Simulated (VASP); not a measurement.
# Ni (Pm-3m) in VASP: a series of runs

Runs on Ni. Level: revPBE. Tasks: single point.

All numbers are computed with VASP 6.6.1; they aren't measurements. Logs are shortened: lines on timing, memory, paths and dates and some standing lists are left out, and cuts for length are marked.

**1. The cell of the first run**

The structure is cubic, space group Pm-3m (No. 221). The conventional cell has a = 2.280 Å, b = 2.280 Å, c = 2.280 Å, α = 90.00°, β = 90.00°, γ = 90.00°. Within 3.0 Å of Ni (site symmetry m-3m) lie 6 Ni at 2.28 Å.

This isn't the form of Ni at room conditions, which is fcc.

**2. Single point, revPBE (11.86 Å³/atom)**

INCAR reads:

```
SYSTEM = Ni
  ALGO = Normal
  EDIFF = 1E-6
  ENCUT = 600
  GGA = RE
  GGA_COMPAT = .FALSE.
  ISIF = 2
  ISMEAR = -1
  LASPH = .TRUE.
  LCHARG = .TRUE.
  LELF = .TRUE.
  LREAL = .FALSE.
  LVHAR = .TRUE.
  LWAVE = .FALSE.
  NBANDS = 11
  NELM = 120
  PREC = Accurate
  SIGMA = 0.1
```

KPOINTS reads:

```
k-points
0
G
  15 15 15
  0 0 0
```

POSCAR reads:

```
Ni
1.0
    2.2804283334      0.0000000000      0.0000000000
    0.0000000000      2.2804283334      0.0000000000
    0.0000000000      0.0000000000      2.2804283334
Ni
1
Direct
    0.0000000000      0.0000000000      0.0000000000
```

Potentials or basis: VASP PAW PBE potentials, release 64 (Ni).

Launch:

```bash
cat potpaw_PBE.64/Ni/POTCAR > POTCAR
mpirun -np 1 vasp_std > vasp.out
```

OUTCAR:

```text
SYSTEM = Ni
   EDIFF = 1E-6
   ENCUT = 600
   GGA = RE
   ISIF = 2
   ISMEAR = -1
   LASPH = .TRUE.
   LREAL = .FALSE.
   NELM = 120
   PREC = Accurate

 ion  position               nearest neighbor table
   1  0.000  0.000  0.000-

  LATTYP: Found a simple cubic cell.
 ALAT       =     2.2804283334

  Lattice vectors:

 A1 = (   2.2804283334,   0.0000000000,   0.0000000000)
 A2 = (   0.0000000000,   2.2804283334,   0.0000000000)
 A3 = (   0.0000000000,   0.0000000000,   2.2804283334)

Analysis of symmetry for initial positions (statically):
=====================================================================
 Subroutine PRICEL returns:
 Original cell was already a primitive cell.

 Routine SETGRP: Setting up the symmetry group for a
 simple cubic supercell.

 Subroutine GETGRP returns: Found 48 space group operations
 (whereof 48 operations were pure point group operations)
 out of a pool of 48 trial point group operations.

The static configuration has the point symmetry O_h .

Analysis of symmetry for dynamics (positions and initial velocities):
=====================================================================
 Subroutine PRICEL returns:
 Original cell was already a primitive cell.

 Routine SETGRP: Setting up the symmetry group for a
 simple cubic supercell.

 Subroutine GETGRP returns: Found 48 space group operations
 (whereof 48 operations were pure point group operations)
 out of a pool of 48 trial point group operations.

The dynamic configuration has the point symmetry O_h .

 Subroutine INISYM returns: Found 48 space group operations
 (whereof 48 operations are pure point group operations),
 and found     1 'primitive' translations

----------------------------------------------------------------------------------------

                                     Primitive cell

  volume of cell :      11.8590

  direct lattice vectors                    reciprocal lattice vectors
     2.280428333  0.000000000  0.000000000     0.438514110  0.000000000  0.000000000
     0.000000000  2.280428333  0.000000000     0.000000000  0.438514110  0.000000000
     0.000000000  0.000000000  2.280428333     0.000000000  0.000000000  0.438514110

  length of vectors
     2.280428333  2.280428333  2.280428333     0.438514110  0.438514110  0.438514110

  position of ions in fractional coordinates (direct lattice)
     0.000000000  0.000000000  0.000000000

  ion indices of the primitive-cell ions
   primitive index   ion index
                 1           1

----------------------------------------------------------------------------------------

 KPOINTS: k-points

Automatic generation of k-mesh.
 Grid dimensions read from file:
 generate k-points for:   15   15   15

 Generating k-lattice:

  Cartesian coordinates                     Fractional coordinates (reciprocal lattice)
     0.029234274  0.000000000  0.000000000     0.066666667  0.000000000  0.000000000
     0.000000000  0.029234274  0.000000000     0.000000000  0.066666667  0.000000000
     0.000000000  0.000000000  0.029234274     0.000000000  0.000000000  0.066666667

  Length of vectors
     0.029234274  0.029234274  0.029234274

  Shift w.r.t. Gamma in fractional coordinates (k-lattice)
     0.000000000  0.000000000  0.000000000

 Subroutine IBZKPT returns following result:
 ===========================================

 Found    120 irreducible k-points:

 Following reciprocal coordinates:
            Coordinates               Weight
  0.000000  0.000000  0.000000      1.000000
  0.066667  0.000000  0.000000      6.000000
  0.133333  0.000000  0.000000      6.000000
  0.200000  0.000000  0.000000      6.000000
  0.266667  0.000000  0.000000      6.000000
  0.333333  0.000000  0.000000      6.000000
[... 16 lines left out ...]
  0.266667  0.200000  0.000000     24.000000
  0.333333  0.200000  0.000000     24.000000
 [... further k-points ...]
   k-points           NKPTS =    120   k-points in BZ     NKDIM =    120   number of bands    NBANDS=     11
   number of dos      NEDOS =    301   number of ions     NIONS =      1
   total plane-waves  NPLWV =   5832
   dimension x,y,z NGX =    18 NGY =   18 NGZ =   18
   dimension x,y,z NGXF=    36 NGYF=   36 NGZF=   36
   ions per type =               1
   NGX,Y,Z   is equivalent  to a cutoff of  13.12, 13.12, 13.12 a.u.
   NGXF,Y,Z  is equivalent  to a cutoff of  26.24, 26.24, 26.24 a.u.
 SYSTEM =  Ni
   PREC   = accura    normal or accurate (medium, high low for compatibility)
   ISTART =      0    job   : 0-new  1-cont  2-samecut
   ICHARG =      2    charge: 1-file 2-atom 10-const
   ISPIN  =      1    spin polarized calculation?
   LNONCOLLINEAR =      F non collinear calculations
   LSORBIT =      F    spin-orbit coupling
   LASPH  =      T    aspherical Exc in radial PAW
   ENCUT  =  600.0 eV  44.10 Ry    6.64 a.u.   4.55  4.55  4.55*2*pi/ulx,y,z
   NELM   =    120;   NELMIN=  2; NELMDL= -5     # of ELM steps
   EDIFF  = 0.1E-05   stopping-criterion for ELM
   LREAL  =      F    real-space projection
   EDIFFG = 0.1E-04   stopping-criterion for IOM
   NSW    =      0    number of steps for IOM
   IBRION =     -1    ionic relax: 0-MD 1-quasi-New 2-CG
   NFREE  =      0    steps in history (QN), initial steepest desc. (CG)
   ISIF   =      2    stress and relaxation
   ISYM   =      2    0-nonsym 1-usesym 2-fastsym
   POTIM  = 0.5000    time-step for ionic-motion
   TEBEG  =    0.0;   TEEND  =   0.0 temperature during run
   PSTRESS=    0.0 pullay stress
   NELECT =      10.0000    total number of electrons
   NUPDOWN=      -1.0000    fix difference up-down
   EMIN   =  10.00;   EMAX   =-10.00  energy-range for DOS
   EFERMI =   0.00;   METHOD = LEGACY
   ISMEAR =    -1;   SIGMA  =   0.10  broadening in eV -4-tet -1-fermi 0-gaus
   EFERMI_NEDOS =   21; number of points for ismear=-14 and -15
   IALGO  =     38    algorithm
   IMIX   =      4    mixing-type and parameters
     AMIX     =   0.40;   BMIX     =  1.00
     AMIX_MAG =   1.60;   BMIX_MAG =  1.00
  volume/ion in A,a.u.               =      11.86        80.03
  Fermi-wavevector in a.u.,A,eV,Ry     =   1.546649  2.922743 32.546807  2.392123
  Thomas-Fermi vector in A             =   2.651855
   LORBIT       =      0    0 simple, 1 ext, 2 COOP (PROOUT), +10 PAW based schemes
   GGA     = RE    functional components
   LHFCALC =     F    Hartree Fock is set to
   AEXX    =    0.0000 exact exchange contribution
   IVDW    =     0    specifies the selected vdW correction
   LEPSILON=     F    determine dielectric tensor
   LRPA    =     F    only Hartree local field effects (RPA)
 non-spin polarized calculation
  energy-cutoff  :      600.00
  volume of cell :       11.86
 maximum number of plane-waves:       413
   NGX =  9   NGY =  9   NGZ =  9

 number of electron      10.0000000 magnetization

 number of electron       9.9999997 magnetization

 Free energy of the ion-electron system (eV)
  ---------------------------------------------------
  ext. energy  EPLUGINS =         0.00000000
  ---------------------------------------------------
  free energy    TOTEN  =        -4.36454864 eV

  energy without entropy =       -4.29284478  energy(sigma->0) =       -4.32869671

 E-fermi :   8.2801     XC(G=0): -12.5631

 val. band max:        8.2792393174   @ k =   0.0667   0.0667   0.0000
 cond. band min:       8.2839887662   @ k =   0.0667   0.0000   0.0000
 fundamental gap:      0.0047494489
 Fermi energy:         8.2800604742

 k-point     1 :       0.0000    0.0000    0.0000
  band No.  band energies     occupation
      1      -0.0135      2.00000
      2       4.7258      2.00000
      3       4.7258      2.00000
      4       8.3384      0.71643
      5       8.3384      0.71643
      6       8.3384      0.71643
      7      28.5570      0.00000
      8      28.5570      0.00000
      9      28.5570      0.00000
     10      32.4820      0.00000
     11      32.4820      0.00000

 k-point     2 :       0.0667    0.0000    0.0000
  band No.  band energies     occupation
      1       0.1240      2.00000
      2       4.7457      2.00000
      3       4.7894      2.00000
      4       8.2840      0.98036
      5       8.2840      0.98036
      6       8.3427      0.69664
      7      26.7657      0.00000
      8      28.7452      0.00000
      9      28.7452      0.00000
     10      32.5055      0.00000
     11      33.7429      0.00000

 k-point     3 :       0.1333    0.0000    0.0000
  band No.  band energies     occupation
      1       0.5286      2.00000
      2       4.8022      2.00000
      3       4.9746      2.00000
      4       8.1329      1.62650
      5       8.1329      1.62650
      6       8.3550      0.64197
      7      23.8758      0.00000
      8      29.2981      0.00000
      9      29.2981      0.00000
     10      32.5764      0.00000
     11      34.7644      0.00000

 k-point     4 :       0.2000    0.0000    0.0000
  band No.  band energies     occupation
      1       1.1748      2.00000
      2       4.8866      2.00000
      3       5.2649      2.00000
      4       7.9171      1.94834
      5       7.9171      1.94834
      6       8.3731      0.56565
      7      20.9942      0.00000
      8      30.1848      0.00000
      9      30.1848      0.00000
     10      32.6940      0.00000
     11      35.1839      0.00000
[... 239 lines left out ...]
 k-point    22 :       0.2000    0.2000    0.0000
  band No.  band energies     occupation
      1       2.2776      2.00000
      2       5.2012      2.00000
      3       5.6763      2.00000
      4       7.5335      1.99886
      5       7.9231      1.94520
      6       8.0184      1.86387
      7      21.3245      0.00000
      8      23.1443      0.00000
      9      31.7619      0.00000
     10      34.3033      0.00000
     11      38.2494      0.00000

 k-point    23 :       0.2667    0.2000    0.0000
  band No.  band energies     occupation
      1       3.0124      2.00000
      2       5.3084      2.00000
      3       6.0048      2.00000
      4       7.4513      1.99950
      5       7.7326      1.99165
      6       8.0117      1.87216
      7      19.1731      0.00000
      8      23.4598      0.00000
      9      32.9089      0.00000
     10      34.6442      0.00000
     11      35.7894      0.00000

 k-point    24 :       0.3333    0.2000    0.0000
  band No.  band energies     occupation
      1       3.7796      2.00000
      2       5.3816      2.00000
      3       6.1850      2.00000
      4       7.5258      1.99894
      5       7.7537      1.98970
      6       8.0370      1.83821
      7      16.7506      0.00000
      8      24.4849      0.00000
      9      33.3653      0.00000
     10      34.3042      0.00000
     11      35.1177      0.00000

 [... further k-points ...]

------------------------ aborting loop because EDIFF is reached ----------------------------------------

  FORCE on cell =-STRESS in cart. coord.  units (eV):
  Direction    XX          YY          ZZ          XY          YZ          ZX
  --------------------------------------------------------------------------------------
  -------------------------------------------------------------------------------------
  Total        0.9901598      0.9901598      0.9901598     -0.0000000      0.0000000      0.0000000
  in kB      133.7724177    133.7724177    133.7724177     -0.0000000      0.0000000      0.0000000
  external PRESSURE =     133.7724177 kB  Pullay stress =       0.0000000 kB

 VOLUME and BASIS-vectors are now :
 -----------------------------------------------------------------------------
  energy-cutoff  :      600.00
  volume of cell :       11.86
      direct lattice vectors                 reciprocal lattice vectors
     2.280428333  0.000000000  0.000000000     0.438514110  0.000000000  0.000000000
     0.000000000  2.280428333  0.000000000     0.000000000  0.438514110  0.000000000
     0.000000000  0.000000000  2.280428333     0.000000000  0.000000000  0.438514110

 POSITION                                       TOTAL-FORCE (eV/Angst)
 -----------------------------------------------------------------------------------
      0.00000      0.00000      0.00000         0.000000      0.000000      0.000000
 -----------------------------------------------------------------------------------
    total drift:                                0.000000      0.000000      0.000000

  FREE ENERGIE OF THE ION-ELECTRON SYSTEM (eV)
  ---------------------------------------------------
  free  energy   TOTEN  =        -4.3645486375 eV

  energy  without entropy=       -4.2928447750  energy(sigma->0) =       -4.32869671
```

It took 7.9 s on 1 thread of Intel Xeon Platinum 8488C (Sapphire Rapids), shared host; peak memory 0.13 GiB.

Results:

```
Free energy            : -4.3645 eV
Pressure               : 13.4 GPa
Band gap on the k mesh : zero (bands 5 and 6 overlap by 1.27 eV)
```

Caveat: the cell stands under pressure; the PAW data sets were made with another functional, which shifts forces and pressure a little; the run has no spin polarisation. Spin polarisation is off, so any magnetic state and its effect on volume and gap are missing.

**3. Single point, revPBE (12.37 Å³/atom)**

This run uses another cell than the first one, of 12.37 Å³/atom.

INCAR reads:

```
SYSTEM = Ni
PREC = Accurate
ENCUT = 600
EDIFF = 1E-6
ISMEAR = -1
SIGMA = 0.1
LREAL = .False.
LASPH = .True.
NELM = 120
ALGO = Normal
ISIF = 2
LWAVE = .False.
LCHARG = .True.
GGA = RE
LELF = .True.
LVHAR = .True.
NBANDS = 11
GGA_COMPAT = .False.
```

KPOINTS reads:

```
regular mesh
0
Gamma
  15 15 15
  0 0 0
```

POSCAR reads:

```
Ni
1.0
    2.3130102830      0.0000000000      0.0000000000
    0.0000000000      2.3130102830      0.0000000000
    0.0000000000      0.0000000000      2.3130102830
Ni
1
Direct
    0.0000000000      0.0000000000      0.0000000000
```

Potentials or basis: VASP PAW PBE potentials, release 64 (Ni).

Launch:

```bash
cat potpaw_PBE.64/Ni/POTCAR > POTCAR
mpirun -np 1 vasp_std > vasp.out
```

It took 7.9 s on 1 thread of Intel Xeon Platinum 8488C (Sapphire Rapids), shared host; peak memory 0.13 GiB.

It converged, with:

```yaml
Free_energy: -4.3951 eV
Pressure: 5.9 GPa
Band_gap_on_the_k_mesh: zero (bands 5 and 6 overlap by 1.19 eV)
```

Levels at points of the mesh, in eV from the Fermi level:
| k point | band 3 | band 4 | band 5 | band 6 | band 7 | band 8 |
| --- | --- | --- | --- | --- | --- | --- |
| (0.00, 0.00, 0.00) | -3.35 | 0.05 | 0.05 | 0.05 | 19.76 | 19.76 |

Caveat: the cell stands under pressure; the PAW data sets were made with another functional, which shifts forces and pressure a little; the run has no spin polarisation.

**4. Single point, revPBE**

This run uses another cell than the first one, of 12.89 Å³/atom.

INCAR reads:

```
  ALGO = Normal
  EDIFF = 1E-6
  ENCUT = 600
  GGA = RE
  GGA_COMPAT = F
  ISIF = 2
  ISMEAR = -1
  LASPH = T
  LCHARG = F
  LREAL = F
  LWAVE = F
  NBANDS = 11
  NELM = 120
  PREC = Accurate
  SIGMA = 0.1
```

KPOINTS reads:

```
k-points
0
Gamma
  14 14 14
```

POSCAR reads:

```
Ni
1.0
    2.3446992932      0.0000000000      0.0000000000
    0.0000000000      2.3446992932      0.0000000000
    0.0000000000      0.0000000000      2.3446992932
Ni
1
Direct
    0.0000000000      0.0000000000      0.0000000000
```

Launch:

```bash
cat potpaw_PBE.64/Ni/POTCAR > POTCAR
mpirun -np 1 vasp_std > vasp.out
```

Wall time 8.8 s (1 thread of Intel Xeon Platinum 8488C (Sapphire Rapids), shared host); peak memory 0.13 GiB.

Results (log left out):

| Property | Result |
| --- | --- |
| Free energy | -4.4023 eV |
| Pressure | 0.0 GPa |
| Band gap on the k mesh | zero (bands 5 and 6 overlap by 1.23 eV) |

Levels at points of the mesh, in eV from the Fermi level:
| k point | band 1 | band 2 | band 3 | band 4 | band 5 | band 6 | band 7 | band 8 | band 9 | band 10 |
| --- | --- | --- | --- | --- | --- | --- | --- | --- | --- | --- |
| (0.00, 0.00, 0.00) | -7.75 | -3.17 | -3.17 | 0.04 | 0.04 | 0.04 | 19.27 | 19.27 | 19.27 | 22.99 |
| (0.50, 0.00, 0.00) | -3.61 | -2.74 | -0.97 | -0.97 | -0.91 | 0.13 | 3.75 | 24.27 | 26.37 | 26.48 |
| (0.50, 0.50, 0.00) | -3.74 | -2.43 | -0.77 | -0.77 | 0.72 | 5.23 | 5.23 | 11.17 | 11.24 | 30.84 |
| (0.50, 0.50, 0.50) | -2.82 | -2.82 | -2.82 | 0.78 | 0.78 | 11.70 | 11.70 | 11.70 | 13.76 | 16.92 |

Caveat: the PAW data sets were made with another functional, which shifts forces and pressure a little; the run has no spin polarisation.

**5. Single point, revPBE (12.89 Å³/atom)**

This run uses another cell than the first one, of 12.89 Å³/atom.

INCAR reads:

```
ALGO = Normal
EDIFF = 1E-6
ENCUT = 600
GGA = RE
GGA_COMPAT = F
ISIF = 2
ISMEAR = -1
LASPH = T
LCHARG = F
LREAL = F
LWAVE = F
NBANDS = 11
NELM = 120
PREC = Accurate
SIGMA = 0.1
```

KPOINTS reads:

```
k-points
0
Gamma
  15 15 15
```

POSCAR is that of step 4.

Launch:

```bash
cat potpaw_PBE.64/Ni/POTCAR > POTCAR
mpirun -np 1 vasp_std > vasp.out
```

It took 8.9 s on 1 thread of Intel Xeon Platinum 8488C (Sapphire Rapids), shared host; peak memory 0.13 GiB.

It converged, with:

- Free energy: -4.4040 eV
- Pressure: -0.1 GPa
- Band gap on the k mesh: zero (bands 5 and 6 overlap by 1.12 eV)

Levels at points of the mesh, in eV from the Fermi level:
```csv
k point,band 3,band 4,band 5,band 6,band 7,band 8
"(0.00, 0.00, 0.00)",-3.16,0.04,0.04,0.04,19.28,19.28
```

Caveat: the PAW data sets were made with another functional, which shifts forces and pressure a little; the run has no spin polarisation.

(Continued in part 2 of 2.)
